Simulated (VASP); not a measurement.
# TiHg2Se4 (I-4) in VASP: single point with PBEsol+U

Aim: the single point of TiHg2Se4 with PBEsol+U.

All numbers are computed with VASP 6.6.1; they aren't measurements. Logs are shortened: lines on timing, memory, paths and dates and some standing lists are left out, and cuts for length are marked.

### 1 The cell of the first run

It takes space group I-4 (No. 82, tetragonal). Conventional cell: a = 5.632 Å, b = 5.632 Å, c = 11.266 Å, α = 90.00°, β = 90.00°, γ = 90.00°. Within 3.4 Å of Hg (site symmetry -4) lie 4 Se at 2.57 Å. Within 3.5 Å of Hg (site symmetry -4) lie 4 Se at 2.65 Å. Se (site symmetry 1) has 1 Ti at 2.45 Å and 2 Hg at 2.57 to 2.65 Å within 3.2 Å. Within 3.2 Å of Ti (site symmetry -4) lie 4 Se at 2.45 Å.

### 2 Single point, PBEsol+U

The input, POSCAR:

```
TiHg2Se4
1.0
    0.0000000000      5.6315904000      0.0000000000
    5.6315904000      0.0000000000      0.0000000000
    2.8157952000      2.8157952000     -5.6330528300
Hg Se Ti
2 4 1
Direct
    0.5000000000      0.5000000000      0.0000000000
    0.2500000000      0.7500000000      0.5000000000
    0.8760000000      0.3123000000      0.7792000000
    0.6877000000      0.6552000000      0.2208000000
    0.3448000000      0.9085000000      0.7792000000
    0.0915000000      0.1240000000      0.2208000000
    0.7500000000      0.2500000000      0.5000000000
```

The input, INCAR.step1:

```
PREC = Accurate ; ENCUT = 520
EDIFF = 1E-6 ; ISMEAR = 1
SIGMA = 0.033 ; LREAL = F
LASPH = T ; NELM = 150
ALGO = Normal ; ISIF = 2
LWAVE = F ; LCHARG = T
LMAXMIX = 4 ; LDAU = T
LDAUTYPE = 2 ; LDAUL = -1 -1 2
LDAUU = 0 0 5.2 ; LDAUJ = 0 0 0
LDAUPRINT = 1 ; GGA = PS
NBANDS = 39
```

The input, KPOINTS.step1:

```
regular mesh
0
Gamma
  5 5 5
```

The input, INCAR.step2:

```
PREC = Accurate ; ENCUT = 520
EDIFF = 1E-6 ; ISMEAR = -5
SIGMA = 0.033 ; LREAL = F
LASPH = T ; NELM = 150
ALGO = Normal ; ISIF = 2
LWAVE = F ; LCHARG = F
LMAXMIX = 4 ; LDAU = T
LDAUTYPE = 2 ; LDAUL = -1 -1 2
LDAUU = 0 0 5.2 ; LDAUJ = 0 0 0
LDAUPRINT = 1 ; GGA = PS
LORBIT = 11 ; NBANDS = 39
NEDOS = 1001 ; ICHARG = 11
```

The input, KPOINTS.step2:

```
regular mesh
0
Gamma
  8 8 8
```

Potentials or basis: VASP PAW PBE potentials, release 64 (Hg, Se, Ti_sv).

The run is started by

```sh
$ cat potpaw_PBE.64/Hg/POTCAR potpaw_PBE.64/Se/POTCAR potpaw_PBE.64/Ti_sv/POTCAR > POTCAR
$ cp INCAR.step1 INCAR
$ cp KPOINTS.step1 KPOINTS
$ mpirun -np 1 vasp_std > vasp.out
$ cp INCAR.step2 INCAR
$ cp KPOINTS.step2 KPOINTS
$ mpirun -np 1 vasp_std > vasp.out
```

OUTCAR:

```text
PREC = Accurate
   ENCUT = 520
   EDIFF = 1E-6
   ISMEAR = -5
   LREAL = F
   LASPH = T
   NELM = 150
   ISIF = 2
   GGA = PS
   LORBIT = 11
   ICHARG = 11

 ion  position               nearest neighbor table
   1  0.500  0.500  0.000-   3 2.57   4 2.57   5 2.57   6 2.57
   2  0.250  0.750  0.500-   3 2.65   4 2.65   5 2.65   6 2.65
   3  0.876  0.312  0.779-   7 2.45   1 2.57   2 2.65
   4  0.688  0.655  0.221-   7 2.45   1 2.57   2 2.65
   5  0.345  0.908  0.779-   7 2.45   1 2.57   2 2.65
   6  0.092  0.124  0.221-   7 2.45   1 2.57   2 2.65
   7  0.750  0.250  0.500-   3 2.45   4 2.45   5 2.45   6 2.45

  LATTYP: Found a body centered tetragonal cell.
 ALAT       =     5.6315904000
 C/A-ratio  =     2.0005193666

  Lattice vectors:

 A1 = (  -2.8157952000,   2.8157952000,   5.6330528300)
 A2 = (   2.8157952000,  -2.8157952000,   5.6330528300)
 A3 = (   2.8157952000,   2.8157952000,  -5.6330528300)

Analysis of symmetry for initial positions (statically):
=====================================================================
 Subroutine PRICEL returns:
 Original cell was already a primitive cell.

 Routine SETGRP: Setting up the symmetry group for a
 body centered tetragonal supercell.

 Subroutine GETGRP returns: Found  4 space group operations
 (whereof  4 operations were pure point group operations)
 out of a pool of 16 trial point group operations.

The static configuration has the point symmetry S_4 .

Analysis of symmetry for dynamics (positions and initial velocities):
=====================================================================
 Subroutine PRICEL returns:
 Original cell was already a primitive cell.

 Routine SETGRP: Setting up the symmetry group for a
 body centered tetragonal supercell.

 Subroutine GETGRP returns: Found  4 space group operations
 (whereof  4 operations were pure point group operations)
 out of a pool of 16 trial point group operations.

The dynamic configuration has the point symmetry S_4 .

 Subroutine INISYM returns: Found  4 space group operations
 (whereof  4 operations are pure point group operations),
 and found     1 'primitive' translations

----------------------------------------------------------------------------------------

                                     Primitive cell

  volume of cell :     178.6512

  direct lattice vectors                    reciprocal lattice vectors
     0.000000000  5.631590400  0.000000000     0.000000000  0.177569732  0.088761816
     5.631590400  0.000000000  0.000000000     0.177569732  0.000000000  0.088761816
     2.815795200  2.815795200 -5.633052830     0.000000000  0.000000000 -0.177523632

  length of vectors
     5.631590400  5.631590400  6.898455581     0.198518689  0.198518689  0.177523632

  position of ions in fractional coordinates (direct lattice)
     0.500000000  0.500000000  0.000000000
     0.250000000  0.750000000  0.500000000
     0.876000000  0.312300000  0.779200000
     0.687700000  0.655200000  0.220800000
     0.344800000  0.908500000  0.779200000
     0.091500000  0.124000000  0.220800000
     0.750000000  0.250000000  0.500000000

  ion indices of the primitive-cell ions
   primitive index   ion index
                 1           1
                 2           2
                 3           3
                 4           4
                 5           5
                 6           6
                 7           7

----------------------------------------------------------------------------------------

 KPOINTS: regular mesh

Automatic generation of k-mesh.
 Grid dimensions read from file:
 generate k-points for:    8    8    8

 Generating k-lattice:

  Cartesian coordinates                     Fractional coordinates (reciprocal lattice)
     0.000000000  0.022196217  0.011095227     0.125000000  0.000000000 -0.000000000
     0.022196217  0.000000000  0.011095227     0.000000000  0.125000000 -0.000000000
     0.000000000  0.000000000 -0.022190454     0.000000000  0.000000000  0.125000000

  Length of vectors
     0.024814836  0.024814836  0.022190454

  Shift w.r.t. Gamma in fractional coordinates (k-lattice)
     0.000000000  0.000000000  0.000000000

 TETIRR: Found   1232 inequivalent tetrahedra from     3072

 Subroutine IBZKPT returns following result:
 ===========================================

 Found     78 irreducible k-points:

 Following reciprocal coordinates:
            Coordinates               Weight
  0.000000  0.000000  0.000000      1.000000
  0.125000  0.000000  0.000000      8.000000
  0.250000  0.000000  0.000000      8.000000
  0.375000  0.000000  0.000000      8.000000
  0.500000  0.000000  0.000000      4.000000
  0.125000  0.125000  0.000000      8.000000
[... 16 lines left out ...]
 -0.375000  0.250000 -0.000000      8.000000
 -0.250000  0.375000  0.000000      8.000000
 [... further k-points ...]
   k-points           NKPTS =     78   k-points in BZ     NKDIM =     78   number of bands    NBANDS=     39
   number of dos      NEDOS =   1001   number of ions     NIONS =      7
   total plane-waves  NPLWV =  95256
   dimension x,y,z NGX =    42 NGY =   42 NGZ =   54
   dimension x,y,z NGXF=    84 NGYF=   84 NGZF=  108
   ions per type =               2   4   1
   NGX,Y,Z   is equivalent  to a cutoff of  12.40, 12.40, 13.01 a.u.
   NGXF,Y,Z  is equivalent  to a cutoff of  24.80, 24.80, 26.03 a.u.
 SYSTEM =  unknown system
   PREC   = accura    normal or accurate (medium, high low for compatibility)
   ISTART =      0    job   : 0-new  1-cont  2-samecut
   ICHARG =     11    charge: 1-file 2-atom 10-const
   ISPIN  =      1    spin polarized calculation?
   LNONCOLLINEAR =      F non collinear calculations
   LSORBIT =      F    spin-orbit coupling
   LASPH  =      T    aspherical Exc in radial PAW
   ENCUT  =  520.0 eV  38.22 Ry    6.18 a.u.  10.47 10.47 12.83*2*pi/ulx,y,z
   NELM   =    150;   NELMIN=  2; NELMDL=  0     # of ELM steps
   EDIFF  = 0.1E-05   stopping-criterion for ELM
   LREAL  =      F    real-space projection
   EDIFFG = 0.1E-04   stopping-criterion for IOM
   NSW    =      0    number of steps for IOM
   IBRION =     -1    ionic relax: 0-MD 1-quasi-New 2-CG
   NFREE  =      0    steps in history (QN), initial steepest desc. (CG)
   ISIF   =      2    stress and relaxation
   ISYM   =      2    0-nonsym 1-usesym 2-fastsym
   POTIM  = 0.5000    time-step for ionic-motion
   TEBEG  =    0.0;   TEEND  =   0.0 temperature during run
   PSTRESS=    0.0 pullay stress
   NELECT =      60.0000    total number of electrons
   NUPDOWN=      -1.0000    fix difference up-down
   EMIN   =  10.00;   EMAX   =-10.00  energy-range for DOS
   EFERMI =   0.00;   METHOD = LEGACY
   ISMEAR =    -5;   SIGMA  =   0.03  broadening in eV -4-tet -1-fermi 0-gaus
   EFERMI_NEDOS =   21; number of points for ismear=-14 and -15
   IALGO  =     38    algorithm
   IMIX   =      4    mixing-type and parameters
     AMIX     =   0.40;   BMIX     =  1.00
     AMIX_MAG =   1.60;   BMIX_MAG =  1.00
  volume/ion in A,a.u.               =      25.52       172.23
  Fermi-wavevector in a.u.,A,eV,Ry     =   1.137950  2.150414 17.618602  1.294931
  Thomas-Fermi vector in A             =   2.274655
   LORBIT       =     11    0 simple, 1 ext, 2 COOP (PROOUT), +10 PAW based schemes
 LDA+U is selected, type is set to LDAUTYPE =  2
   angular momentum for each species LDAUL =    -1   -1    2
   U (eV)           for each species LDAUU =   0.0  0.0  5.2
   J (eV)           for each species LDAUJ =   0.0  0.0  0.0
   GGA     = PS    functional components
   LHFCALC =     F    Hartree Fock is set to
   AEXX    =    0.0000 exact exchange contribution
   IVDW    =     0    specifies the selected vdW correction
   LEPSILON=     F    determine dielectric tensor
   LRPA    =     F    only Hartree local field effects (RPA)
 non-spin polarized calculation
 Fermi weights with tetrahedron method with Bloechl corrections
  energy-cutoff  :      520.00
  volume of cell :      178.65
 maximum number of plane-waves:      4861
 NGX is ok and might be reduce to    42

atom =   7  type =  3  l = 2

 onsite density matrix

spin component  1

  0.1972 -0.0000  0.0000  0.0000 -0.0094
 -0.0000  0.2338 -0.0000  0.0000  0.0000
  0.0000 -0.0000  0.0831 -0.0000  0.0000
  0.0000  0.0000 -0.0000  0.2338 -0.0000
 -0.0094  0.0000  0.0000 -0.0000  0.0879

spin component  2

  0.1972 -0.0000  0.0000  0.0000 -0.0094
 -0.0000  0.2338 -0.0000  0.0000  0.0000
  0.0000 -0.0000  0.0831 -0.0000  0.0000
  0.0000  0.0000 -0.0000  0.2338 -0.0000
 -0.0094  0.0000  0.0000 -0.0000  0.0879

 occupancies and eigenvectors

  o =  0.0831  v =  0.0000 -0.0000 -1.0000 -0.0000 -0.0000  0.0000  0.0000  0.0000  0.0000  0.0000      0.0000  0.0000  0.0000  0.0000  0.0000  0.0000  0.0000  0.0000  0.0000  0.0000
  o =  0.0831  v =  0.0000  0.0000  0.0000  0.0000  0.0000  0.0000 -0.0000 -1.0000 -0.0000 -0.0000      0.0000  0.0000  0.0000  0.0000  0.0000  0.0000  0.0000  0.0000  0.0000  0.0000
  o =  0.0871  v =  0.0000  0.0000  0.0000  0.0000  0.0000  0.0848  0.0000  0.0000 -0.0000  0.9964      0.0000  0.0000  0.0000  0.0000  0.0000  0.0000  0.0000  0.0000  0.0000  0.0000
  o =  0.0871  v =  0.0848  0.0000  0.0000 -0.0000  0.9964  0.0000  0.0000  0.0000  0.0000  0.0000      0.0000  0.0000  0.0000  0.0000  0.0000  0.0000  0.0000  0.0000  0.0000  0.0000
  o =  0.1980  v = -0.9964  0.0000  0.0000 -0.0000  0.0848  0.0000  0.0000  0.0000  0.0000  0.0000      0.0000  0.0000  0.0000  0.0000  0.0000  0.0000  0.0000  0.0000  0.0000  0.0000
  o =  0.1980  v =  0.0000  0.0000  0.0000  0.0000  0.0000 -0.9964  0.0000  0.0000 -0.0000  0.0848      0.0000  0.0000  0.0000  0.0000  0.0000  0.0000  0.0000  0.0000  0.0000  0.0000
  o =  0.2338  v =  0.0000  0.0000  0.0000  0.0000  0.0000  0.0000  0.3452 -0.0000  0.9385  0.0000      0.0000  0.0000  0.0000  0.0000  0.0000  0.0000  0.0000  0.0000  0.0000  0.0000
  o =  0.2338  v =  0.0000  0.3452 -0.0000  0.9385  0.0000  0.0000  0.0000  0.0000  0.0000  0.0000      0.0000  0.0000  0.0000  0.0000  0.0000  0.0000  0.0000  0.0000  0.0000  0.0000
  o =  0.2338  v =  0.0000 -0.9385 -0.0000  0.3452 -0.0000  0.0000  0.0000  0.0000  0.0000  0.0000      0.0000  0.0000  0.0000  0.0000  0.0000  0.0000  0.0000  0.0000  0.0000  0.0000
  o =  0.2338  v =  0.0000  0.0000  0.0000  0.0000  0.0000  0.0000 -0.9385 -0.0000  0.3452 -0.0000      0.0000  0.0000  0.0000  0.0000  0.0000  0.0000  0.0000  0.0000  0.0000  0.0000

 number of electron      60.0000007 magnetization

 Free energy of the ion-electron system (eV)
  ---------------------------------------------------
  ext. energy  EPLUGINS =         0.00000000
  ---------------------------------------------------
  free energy    TOTEN  =       -24.15254101 eV

  energy without entropy =      -24.15254101  energy(sigma->0) =      -24.15254101

 E-fermi :   2.4213     XC(G=0):  -9.6479

 val. band max:        2.4018817869   @ k =   0.5000   0.5000   0.2500
 cond. band min:       3.3429532601   @ k =   0.0000   0.0000   0.1250
 fundamental gap:      0.9410714732
 Fermi energy:         2.4212958390

 k-point     1 :       0.0000    0.0000    0.0000
  band No.  band energies     occupation
      1     -56.0288      2.00000
      2     -32.3284      2.00000
      3     -32.3284      2.00000
      4     -32.2916      2.00000
      5     -10.7776      2.00000
      6      -9.7262      2.00000
[... 31 lines left out ...]
     38       7.2782      0.00000
     39       8.5516      0.00000
[... 964 lines left out ...]
     38       7.4393      0.00000
     39       7.8169      0.00000

 [... further k-points ...]

------------------------ aborting loop because EDIFF is reached ----------------------------------------

  FORCE on cell =-STRESS in cart. coord.  units (eV):
  Direction    XX          YY          ZZ          XY          YZ          ZX
  --------------------------------------------------------------------------------------
  -------------------------------------------------------------------------------------
  Total        3.1752128      3.1752128      2.0785147      0.0000028      0.0000000      0.0000000
  in kB       28.4759013     28.4759013     18.6405080      0.0000248      0.0000000      0.0000000
  external PRESSURE =      25.1974369 kB  Pullay stress =       0.0000000 kB

 VOLUME and BASIS-vectors are now :
 -----------------------------------------------------------------------------
  energy-cutoff  :      520.00
  volume of cell :      178.65
      direct lattice vectors                 reciprocal lattice vectors
     0.000000000  5.631590400  0.000000000     0.000000000  0.177569732  0.088761816
     5.631590400  0.000000000  0.000000000     0.177569732  0.000000000  0.088761816
     2.815795200  2.815795200 -5.633052830     0.000000000  0.000000000 -0.177523632

 POSITION                                       TOTAL-FORCE (eV/Angst)
 -----------------------------------------------------------------------------------
      2.81580      2.81580      0.00000        -0.000000      0.000000      0.000000
      5.63159      2.81580     -2.81653        -0.000000      0.000000      0.000000
      3.95281      7.12734     -4.38927        -0.442424      0.236412      0.443431
      4.31155      4.49457     -1.24378         0.236412      0.442424     -0.443431
      7.31037      4.13584     -4.38927         0.442424     -0.236412      0.443431
      1.32004      1.13702     -1.24378        -0.236412     -0.442424     -0.443431
      2.81580      5.63159     -2.81653        -0.000000      0.000000      0.000000
 -----------------------------------------------------------------------------------
    total drift:                                0.000003      0.000006      0.000000

  FREE ENERGIE OF THE ION-ELECTRON SYSTEM (eV)
  ---------------------------------------------------
  free  energy   TOTEN  =       -24.1525410135 eV

  energy  without entropy=      -24.1525410135  energy(sigma->0) =      -24.15254101

 total charge

# of ion       s       p       d       tot
------------------------------------------
    1        0.725   0.479   9.376  10.579
    2        0.710   0.403   9.376  10.490
    3        1.472   2.338   0.035   3.844
    4        1.472   2.338   0.035   3.844
    5        1.472   2.338   0.035   3.844
    6        1.472   2.338   0.035   3.844
    7        2.234   6.149   1.653  10.037
--------------------------------------------------
tot          9.555  16.382  20.546  46.482
```

It took 5.8 min on 1 thread of Intel Xeon 6975P-C (Granite Rapids), shared host; peak memory 0.64 GiB.

Results:

* Valence electrons inside the program's atomic spheres: Hg 10.58, 10.49; Se 3.84; Ti 10.04

Eigenvalues of the final occupation matrices:
```
    site  spin  trace               eigenvalues
site 7 d     1   0.84  0.08 0.09 0.20 0.23 0.23
site 7 d     2   0.84  0.08 0.09 0.20 0.23 0.23
```

Caveat: the PAW data sets were made with another functional, which shifts forces and pressure a little; spin-orbit coupling is left out, which moves the levels of the heavy elements.
